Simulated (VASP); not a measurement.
# SrB3Pd2 (P-6m2) in VASP: single point with PBE

Aim: the single point of SrB3Pd2 with PBE.

Everything below comes from runs of VASP 6.6.1. Logs are shortened: lines on timing, memory, paths and dates and some standing lists are left out, and cuts for length are marked.

**1. The cell of the first run**

The structure is hexagonal, space group P-6m2 (No. 187). Conventional cell: a = 3.902 Å, b = 3.902 Å, c = 7.775 Å, α = 90.00°, β = 90.00°, γ = 120.00°. Within 3.2 Å of Sr (site symmetry -6m2) lie 6 B at 2.43 Å and 2 Pd at 2.64 Å. B (site symmetry 3m) has 1 B at 1.83 Å and 3 Sr at 2.43 Å within 2.5 Å. B (site symmetry -6m2) has 6 Pd at 2.58 Å and 2 B at 2.97 Å within 3.4 Å. Within 3.3 Å of Pd (site symmetry 3m) lie 1 Pd at 2.49 Å and 6 B at 2.58 to 2.84 Å and 1 Sr at 2.64 Å.

The cell was generated, and may not be a known phase.

**2. Single point, PBE**

File INCAR:

```
SYSTEM = SrB3Pd2
PREC = Accurate ; ENCUT = 500
EDIFF = 1E-6 ; ISMEAR = 0
SIGMA = 0.2 ; LREAL = .FALSE.
LASPH = .TRUE. ; NELM = 120
ALGO = Normal ; ISIF = 2
LWAVE = .FALSE. ; LCHARG = .FALSE.
GGA = PE ; NBANDS = 28
GGA_COMPAT = .FALSE.
```

File KPOINTS:

```
Automatic mesh
0
G
  5 5 3
  0 0 0
```

File POSCAR:

```
SrB3Pd2
1.0
    3.9024620868      0.0000000000      0.0000000000
   -1.9512310434      3.3796313045      0.0000000000
    0.0000000000      0.0000000000      7.7745726615
Sr B Pd
1 3 2
Direct
    0.6666666667      0.3333333333      0.0000000000
    0.0000000000      0.0000000000      0.1174274861
    0.0000000000      0.0000000000      0.8825725139
    0.0000000000      0.0000000000      0.5000000000
    0.6666666667      0.3333333333      0.3395818277
    0.6666666667      0.3333333333      0.6604181723
```

Potentials or basis: VASP PAW PBE potentials, release 64 (Sr_sv, B, Pd).

Command:

```bash
$ cat potpaw_PBE.64/Sr_sv/POTCAR potpaw_PBE.64/B/POTCAR potpaw_PBE.64/Pd/POTCAR > POTCAR
$ mpirun -np 1 vasp_std > vasp.out
```

OUTCAR:

```text
SYSTEM = SrB3Pd2
   PREC = Accurate
   ENCUT = 500
   EDIFF = 1E-6
   ISMEAR = 0
   LREAL = .FALSE.
   LASPH = .TRUE.
   NELM = 120
   ISIF = 2
   GGA = PE

 ion  position               nearest neighbor table
   1  0.667  0.333  0.000-   2 2.43   3 2.43   2 2.43   3 2.43   2 2.43   3 2.43   5 2.64   6 2.64

   2  0.000  0.000  0.117-   3 1.83   1 2.43   1 2.43   1 2.43
   3  0.000  0.000  0.883-   2 1.83   1 2.43   1 2.43   1 2.43
   4  0.000  0.000  0.500-   5 2.58   6 2.58   5 2.58   6 2.58   5 2.58   6 2.58
   5  0.667  0.333  0.340-   6 2.49   4 2.58   4 2.58   4 2.58   1 2.64
   6  0.667  0.333  0.660-   5 2.49   4 2.58   4 2.58   4 2.58   1 2.64

  LATTYP: Found a hexagonal cell.
 ALAT       =     3.9024620868
 C/A-ratio  =     1.9922224710

  Lattice vectors:

 A1 = (   3.9024620868,   0.0000000000,   0.0000000000)
 A2 = (  -1.9512310434,   3.3796313045,   0.0000000000)
 A3 = (   0.0000000000,   0.0000000000,   7.7745726615)

Analysis of symmetry for initial positions (statically):
=====================================================================
 Subroutine PRICEL returns:
 Original cell was already a primitive cell.

 Routine SETGRP: Setting up the symmetry group for a
 hexagonal supercell.

 Subroutine GETGRP returns: Found 12 space group operations
 (whereof 12 operations were pure point group operations)
 out of a pool of 24 trial point group operations.

The static configuration has the point symmetry D_3h.

Analysis of symmetry for dynamics (positions and initial velocities):
=====================================================================
 Subroutine PRICEL returns:
 Original cell was already a primitive cell.

 Routine SETGRP: Setting up the symmetry group for a
 hexagonal supercell.

 Subroutine GETGRP returns: Found 12 space group operations
 (whereof 12 operations were pure point group operations)
 out of a pool of 24 trial point group operations.

The dynamic configuration has the point symmetry D_3h.

 Subroutine INISYM returns: Found 12 space group operations
 (whereof 12 operations are pure point group operations),
 and found     1 'primitive' translations

----------------------------------------------------------------------------------------

                                     Primitive cell

  volume of cell :     102.5379

  direct lattice vectors                    reciprocal lattice vectors
     3.902462087  0.000000000  0.000000000     0.256248486  0.147945132  0.000000000
    -1.951231043  3.379631305  0.000000000     0.000000000  0.295890264  0.000000000
     0.000000000  0.000000000  7.774572661     0.000000000  0.000000000  0.128624433

  length of vectors
     3.902462087  3.902462087  7.774572661     0.295890264  0.295890264  0.128624433

  position of ions in fractional coordinates (direct lattice)
     0.666666667  0.333333333  0.000000000
     0.000000000  0.000000000  0.117427486
     0.000000000  0.000000000  0.882572514
     0.000000000  0.000000000  0.500000000
     0.666666667  0.333333333  0.339581828
     0.666666667  0.333333333  0.660418172

  ion indices of the primitive-cell ions
   primitive index   ion index
                 1           1
                 2           2
                 3           3
                 4           4
                 5           5
                 6           6

----------------------------------------------------------------------------------------

 KPOINTS: Automatic mesh

Automatic generation of k-mesh.
 Grid dimensions read from file:
 generate k-points for:    5    5    3

 Generating k-lattice:

  Cartesian coordinates                     Fractional coordinates (reciprocal lattice)
     0.051249697  0.029589026  0.000000000     0.200000000  0.000000000  0.000000000
     0.000000000  0.059178053  0.000000000     0.000000000  0.200000000  0.000000000
     0.000000000  0.000000000  0.042874811     0.000000000  0.000000000  0.333333333

  Length of vectors
     0.059178053  0.059178053  0.042874811

  Shift w.r.t. Gamma in fractional coordinates (k-lattice)
     0.000000000  0.000000000  0.000000000

 Subroutine IBZKPT returns following result:
 ===========================================

 Found     10 irreducible k-points:

 Following reciprocal coordinates:
            Coordinates               Weight
  0.000000  0.000000  0.000000      1.000000
  0.200000  0.000000  0.000000      6.000000
  0.400000  0.000000  0.000000      6.000000
  0.200000  0.200000  0.000000      6.000000
  0.400000  0.200000  0.000000      6.000000
  0.000000  0.000000  0.333333      2.000000
  0.200000  0.000000  0.333333     12.000000
  0.400000  0.000000  0.333333     12.000000
  0.200000  0.200000  0.333333     12.000000
  0.400000  0.200000  0.333333     12.000000
   k-points           NKPTS =     10   k-points in BZ     NKDIM =     10   number of bands    NBANDS=     28
   number of dos      NEDOS =    301   number of ions     NIONS =      6
   total plane-waves  NPLWV =  47040
   dimension x,y,z NGX =    28 NGY =   28 NGZ =   60
   dimension x,y,z NGXF=    56 NGYF=   56 NGZF=  120
   ions per type =               1   3   2
   NGX,Y,Z   is equivalent  to a cutoff of  11.93, 11.93, 12.83 a.u.
   NGXF,Y,Z  is equivalent  to a cutoff of  23.86, 23.86, 25.66 a.u.
 SYSTEM =  SrB3Pd2
   PREC   = accura    normal or accurate (medium, high low for compatibility)
   ISTART =      0    job   : 0-new  1-cont  2-samecut
   ICHARG =      2    charge: 1-file 2-atom 10-const
   ISPIN  =      1    spin polarized calculation?
   LNONCOLLINEAR =      F non collinear calculations
   LSORBIT =      F    spin-orbit coupling
   LASPH  =      T    aspherical Exc in radial PAW
   ENCUT  =  500.0 eV  36.75 Ry    6.06 a.u.   7.12  7.12 14.17*2*pi/ulx,y,z
   NELM   =    120;   NELMIN=  2; NELMDL= -5     # of ELM steps
   EDIFF  = 0.1E-05   stopping-criterion for ELM
   LREAL  =      F    real-space projection
   EDIFFG = 0.1E-04   stopping-criterion for IOM
   NSW    =      0    number of steps for IOM
   IBRION =     -1    ionic relax: 0-MD 1-quasi-New 2-CG
   NFREE  =      0    steps in history (QN), initial steepest desc. (CG)
   ISIF   =      2    stress and relaxation
   ISYM   =      2    0-nonsym 1-usesym 2-fastsym
   POTIM  = 0.5000    time-step for ionic-motion
   TEBEG  =    0.0;   TEEND  =   0.0 temperature during run
   PSTRESS=    0.0 pullay stress
   NELECT =      39.0000    total number of electrons
   NUPDOWN=      -1.0000    fix difference up-down
   EMIN   =  10.00;   EMAX   =-10.00  energy-range for DOS
   EFERMI =   0.00;   METHOD = LEGACY
   ISMEAR =     0;   SIGMA  =   0.20  broadening in eV -4-tet -1-fermi 0-gaus
   EFERMI_NEDOS =   21; number of points for ismear=-14 and -15
   IALGO  =     38    algorithm
   IMIX   =      4    mixing-type and parameters
     AMIX     =   0.40;   BMIX     =  1.00
     AMIX_MAG =   1.60;   BMIX_MAG =  1.00
  volume/ion in A,a.u.               =      17.09       115.33
  Fermi-wavevector in a.u.,A,eV,Ry     =   1.186137  2.241474 19.142322  1.406921
  Thomas-Fermi vector in A             =   2.322316
   LORBIT       =      0    0 simple, 1 ext, 2 COOP (PROOUT), +10 PAW based schemes
   GGA     = PE    functional components
   LHFCALC =     F    Hartree Fock is set to
   AEXX    =    0.0000 exact exchange contribution
   IVDW    =     0    specifies the selected vdW correction
   LEPSILON=     F    determine dielectric tensor
   LRPA    =     F    only Hartree local field effects (RPA)
 non-spin polarized calculation
 Gauss-broadening in eV      SIGMA  =   0.20
  energy-cutoff  :      500.00
  volume of cell :      102.54
 maximum number of plane-waves:      2619
   NGX = 15   NGY = 15   NGZ = 29

 number of electron      39.0000004 magnetization

 Free energy of the ion-electron system (eV)
  ---------------------------------------------------
  ext. energy  EPLUGINS =         0.00000000
  ---------------------------------------------------
  free energy    TOTEN  =       -22.94596906 eV

  energy without entropy =      -22.88918916  energy(sigma->0) =      -22.91757911

 E-fermi :   3.8725     XC(G=0): -10.2987

 val. band max:        3.8022486553   @ k =   0.4000   0.2000   0.0000
 cond. band min:       3.9608973338   @ k =   0.4000   0.0000   0.3333
 fundamental gap:      0.1586486786
 Fermi energy:         3.8725428020

 k-point     1 :       0.0000    0.0000    0.0000
  band No.  band energies     occupation
      1     -29.6257      2.00000
      2     -12.3250      2.00000
      3     -11.7953      2.00000
      4     -11.7953      2.00000
      5      -4.6380      2.00000
      6      -3.0595      2.00000
[... 20 lines left out ...]
     27       9.9201      0.00000
     28      10.4975      0.00000

 k-point     2 :       0.2000    0.0000    0.0000
  band No.  band energies     occupation
      1     -29.6075      2.00000
      2     -12.2832      2.00000
      3     -12.1266      2.00000
      4     -11.8583      2.00000
      5      -4.0583      2.00000
      6      -2.7536      2.00000
[... 20 lines left out ...]
     27      10.1572      0.00000
     28      10.5338      0.00000

 k-point     3 :       0.4000    0.0000    0.0000
  band No.  band energies     occupation
      1     -29.5777      2.00000
      2     -12.5906      2.00000
      3     -12.2141      2.00000
      4     -11.9572      2.00000
      5      -3.1844      2.00000
      6      -2.2660      2.00000
[... 20 lines left out ...]
     27       9.8282      0.00000
     28      10.0896      0.00000

 k-point     4 :       0.2000    0.2000    0.0000
  band No.  band energies     occupation
      1     -29.5834      2.00000
      2     -12.4486      2.00000
      3     -12.2275      2.00000
      4     -12.0089      2.00000
      5      -3.3042      2.00000
      6      -2.3513      2.00000
[... 20 lines left out ...]
     27       9.9420      0.00000
     28      10.5990      0.00000

 k-point     5 :       0.4000    0.2000    0.0000
  band No.  band energies     occupation
      1     -29.5685      2.00000
      2     -12.6050      2.00000
      3     -12.1926      2.00000
      4     -12.1292      2.00000
      5      -2.8269      2.00000
      6      -2.1112      2.00000
[... 20 lines left out ...]
     27       8.5458      0.00000
     28      10.5017      0.00000

 k-point     6 :       0.0000    0.0000    0.3333
  band No.  band energies     occupation
      1     -29.6256      2.00000
      2     -12.3339      2.00000
      3     -11.7952      2.00000
      4     -11.7952      2.00000
      5      -4.5385      2.00000
      6      -3.2996      2.00000
[... 20 lines left out ...]
     27       9.7448      0.00000
     28      10.1283      0.00000

 k-point     7 :       0.2000    0.0000    0.3333
  band No.  band energies     occupation
      1     -29.6074      2.00000
      2     -12.2918      2.00000
      3     -12.1265      2.00000
      4     -11.8582      2.00000
      5      -3.9479      2.00000
      6      -2.9942      2.00000
[... 20 lines left out ...]
     27       9.8107      0.00000
     28      10.6637      0.00000

 k-point     8 :       0.4000    0.0000    0.3333
  band No.  band energies     occupation
      1     -29.5776      2.00000
      2     -12.5905      2.00000
      3     -12.2224      2.00000
      4     -11.9571      2.00000
      5      -3.0932      2.00000
      6      -2.4461      2.00000
[... 20 lines left out ...]
     27       9.7426      0.00000
     28      10.3122      0.00000

 k-point     9 :       0.2000    0.2000    0.3333
  band No.  band energies     occupation
      1     -29.5833      2.00000
      2     -12.4485      2.00000
      3     -12.2358      2.00000
      4     -12.0087      2.00000
      5      -3.1987      2.00000
      6      -2.5576      2.00000
[... 20 lines left out ...]
     27       9.7567      0.00000
     28      10.7857      0.00000

 k-point    10 :       0.4000    0.2000    0.3333
  band No.  band energies     occupation
      1     -29.5683      2.00000
      2     -12.6049      2.00000
      3     -12.2007      2.00000
      4     -12.1291      2.00000
      5      -2.7428      2.00000
      6      -2.2746      2.00000
[... 20 lines left out ...]
     27       8.4274      0.00000
     28      10.6030      0.00000

------------------------ aborting loop because EDIFF is reached ----------------------------------------

  FORCE on cell =-STRESS in cart. coord.  units (eV):
  Direction    XX          YY          ZZ          XY          YZ          ZX
  --------------------------------------------------------------------------------------
  -------------------------------------------------------------------------------------
  Total        0.2504858      0.2504858      0.6010193      0.0000000      0.0000000     -0.0000000
  in kB        3.9138945      3.9138945      9.3910573      0.0000000      0.0000000     -0.0000000
  external PRESSURE =       5.7396154 kB  Pullay stress =       0.0000000 kB

 VOLUME and BASIS-vectors are now :
 -----------------------------------------------------------------------------
  energy-cutoff  :      500.00
  volume of cell :      102.54
      direct lattice vectors                 reciprocal lattice vectors
     3.902462087  0.000000000  0.000000000     0.256248486  0.147945132  0.000000000
    -1.951231043  3.379631305  0.000000000     0.000000000  0.295890264  0.000000000
     0.000000000  0.000000000  7.774572661     0.000000000  0.000000000  0.128624433

 POSITION                                       TOTAL-FORCE (eV/Angst)
 -----------------------------------------------------------------------------------
      1.95123      1.12654      0.00000         0.000000     -0.000000      0.000000
      0.00000      0.00000      0.91295         0.000000     -0.000000      0.110113
      0.00000      0.00000      6.86162         0.000000     -0.000000     -0.110113
      0.00000      0.00000      3.88729         0.000000     -0.000000      0.000000
      1.95123      1.12654      2.64010        -0.000000     -0.000000      0.105079
      1.95123      1.12654      5.13447        -0.000000      0.000000     -0.105079
 -----------------------------------------------------------------------------------
    total drift:                               -0.000001      0.000000      0.000000

  FREE ENERGIE OF THE ION-ELECTRON SYSTEM (eV)
  ---------------------------------------------------
  free  energy   TOTEN  =       -22.9459690610 eV

  energy  without entropy=      -22.8891891628  energy(sigma->0) =      -22.91757911
```

Wall time 34 s (1 thread of Intel Xeon 8481C, shared host); peak memory 0.21 GiB.

What came out:

```
Free energy            : -22.9460 eV
Pressure               : 0.6 GPa
Largest force          : 0.110 eV/Å
Band gap on the k mesh : zero (an odd number of electrons rules out a gap without spin polarisation)
```

Forces in eV/Å, atoms in the order of the input:
```
Sr   0.000  0.000  0.000
B    0.000  0.000  0.110
B    0.000  0.000 -0.110
B    0.000  0.000  0.000
Pd   0.000  0.000  0.105
Pd   0.000  0.000 -0.105
```

Levels at points of the mesh, in eV from the Fermi level:
```
           k point  band 17  band 18  band 19  band 20  band 21  band 22  band 23  band 24
(0.00, 0.00, 0.00)    -1.55    -1.46    -0.79    -0.79     1.98     2.72     2.72     3.40
```

Caveat: the k points lie up to 0.37 Å⁻¹ apart, too coarse for converged energies and pressures of a metal; an odd number of electrons without spin polarisation forces a metal; a magnetic or distorted state may lie lower.

The gap in the log of VASP goes by the Fermi energy; the results here count the filled bands.